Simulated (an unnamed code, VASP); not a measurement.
Two plane-wave programs on In2GeS2

```
In Ge S
1.0
    -2.64942    2.64942    4.28205
     2.64942   -2.64942    4.28205
     2.64942    2.64942   -4.28205
In Ge S
2 1 2
Cartesian
  0.0000 0.0000 7.1594
  0.0000 0.0000 1.4047
  0.0000 0.0000 4.2820
  0.0000 2.6494 2.1410
  2.6494 0.0000 2.1410
```

Alike in both runs: functional PBE; k mesh 10 × 10 × 10; occupations gaussian, width 0.1 eV; no spin polarisation.

The unnamed code relaxed the structure, and its values are those at the end. VASP's run is a single point on that final structure, the one shown.

```csv
,VASP,unnamed code
version,VASP 6.6.1,unnamed code
potentials or method,"VASP PAW PBE potentials, release 64 (In_d, Ge_d, S)","scalar-relativistic, plane waves, PAW"
plane-wave cutoff (eV),520,420
valence electrons in the cell,52,52
```

|  | VASP | unnamed code | unnamed code less VASP |
| --- | --- | --- | --- |
| gap on the k mesh at the Fermi level (eV) | none | none | - |
| pressure (GPa) | 0.0 | 0.0 | +0.04 |

A gap of «none» marks a metal or a gap that the smearing closes.

Cost of the runs:

- unnamed code: 55 s of wall time on 1 thread of an Intel Xeon 6975P-C (Granite Rapids), started by `dft run input.yaml --threads 1 --pin off --max-ram 2560MiB --backend cpu --events-out ev --progress --plain --runs-dir out`.

Each time is that of a single run on a host shared with other jobs, which can slow it. The unnamed code's time covers its whole relaxation, of 5 steps. The unnamed code was a development build.
